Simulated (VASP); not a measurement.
Here is a VASP 6.6.1 calculation.

File INCAR:

```
SYSTEM = Ni
ALGO = Normal
EDIFF = 1E-6
ENCUT = 520
GGA = PE
ISIF = 2
ISMEAR = -1
LASPH = .True.
LCHARG = .False.
LREAL = .False.
LWAVE = .False.
NBANDS = 11
NELM = 80
PREC = Accurate
SIGMA = 0.06122561905347299
```

Contents of KPOINTS:

```
k-points
0
Gamma
  46 46 46
  0 0 0
```

The input POSCAR:

```
Ni
1.0
    2.2773668561      0.0000000000      0.0000000000
    0.0000000000      2.2773668561      0.0000000000
    0.0000000000      0.0000000000      2.2773668561
Ni
1
Direct
    0.0000000000      0.0000000000      0.0000000000
```

Potentials or basis: VASP PAW PBE potentials, release 64 (Ni).

Run with:

```console
$ cat potpaw_PBE.64/Ni/POTCAR > POTCAR
$ mpirun -np 1 vasp_std > vasp.out
```

Question: Estimate the band gap on the k mesh.

Answer: Zero (bands 5 and 6 overlap by 1.40 eV).

Question: What does it give for the pressure?

Answer: 10.3 GPa.

Caveat: the cell stands under pressure; the run has no spin polarisation. Spin polarisation is off, so any magnetic state and its effect on volume and gap are missing.

Time and hardware: the PBE single point behind this needed 3.2 min on one MPI rank of Intel Xeon 8259CL. The host was shared, so the time is rough.
